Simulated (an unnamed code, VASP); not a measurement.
## BP: VASP beside the unnamed code

Contents of POSCAR:

```
BP
1.0
    0.0000000000      2.1394742201      2.1394742201
    2.1394742201      0.0000000000      2.1394742201
    2.1394742201      2.1394742201      0.0000000000
B P
1 1
Direct
    0.0000000000      0.0000000000      0.0000000000
    0.2500000000      0.2500000000      0.2500000000
```

Contents of INCAR.step1:

```
ALGO = Normal ; EDIFF = 1E-5
ENCUT = 550 ; GGA = PE
GGA_COMPAT = False ; ISMEAR = 0
LASPH = True ; LCHARG = False
LREAL = False ; LWAVE = True
NBANDS = 11 ; NELM = 120
PREC = Accurate ; SIGMA = 0.01
```

The input INCAR.step2:

```
ALGO = Normal ; EDIFF = 1E-6
ENCUT = 550 ; GGA_COMPAT = False
ISIF = 2 ; ISMEAR = 0
ISTART = 1 ; LASPH = True
LCHARG = True ; LELF = True
LMIXTAU = True ; LREAL = False
LVHAR = True ; LWAVE = False
METAGGA = R2SCAN ; NBANDS = 11
NELM = 120 ; PREC = Accurate
SIGMA = 0.01
```

Contents of KPOINTS:

```
k-points
0
Gamma
  10 10 10
```

Input for the unnamed code:

```yaml
crystal:
  lattice:
    - [0.0, 2.1394742201, 2.1394742201]
    - [2.1394742201, 0.0, 2.1394742201]
    - [2.1394742201, 2.1394742201, 0.0]
  atoms:
    - { symbol: B, position: [0.0, 0.0, 0.0] }
    - { symbol: P, position: [0.25, 0.25, 0.25] }
scf:
  occupations: { method: fixed }
output:
  forces: true
  stress: true
  eigenvalues: true
hamiltonian:
  xc: r2scan
basis:
  ecutwfc: 520
kpoints:
  mp_grid: { grid: [10, 10, 10] }
```

Alike in both runs: task single point; functional r2SCAN; k mesh 10 × 10 × 10; no spin polarisation.

|  | VASP | unnamed code |
| --- | --- | --- |
| version | VASP 6.6.1 | unnamed code |
| potentials or method | VASP PAW PBE potentials, release 64 (B, P) | scalar-relativistic, plane waves, PAW |
| plane-wave cutoff (eV) | 550 | 520 |
| occupations | gaussian, width 0.01 eV | fixed |
| valence electrons in the cell | 8 | 8 |

|  | VASP | unnamed code | unnamed code less VASP |
| --- | --- | --- | --- |
| gap on the k mesh at the Fermi level (eV) | 1.16 | 1.13 | -0.034 |
| least direct gap on the mesh (eV) | 3.99 | 3.95 | -0.042 |
| pressure (GPa) | 40.3 | 41.1 | +0.77 |

VASP's potentials were made for PBE, not for r2SCAN. Both programs put the cell under a high pressure, so it lies far from rest at this level.

Cost of the runs:

|  | VASP | unnamed code |
| --- | --- | --- |
| wall time | not given | 4.3 s |
| run on | 1 core | 1 thread |
| processor | Intel Xeon 8481C | Intel Xeon at 2.3 GHz |
| launch command | `mpirun -np 1 vasp_std > vasp.out` | `dft run input.yaml --threads 1 --pin off --max-ram 2867MiB --backend cpu --events-out ev --progress --plain --runs-dir out` |

Each run was timed once on a host shared with other jobs, which can slow it. A run may also have computed things that aren't shown. The unnamed code was a development build. These times show the scale of the cost.
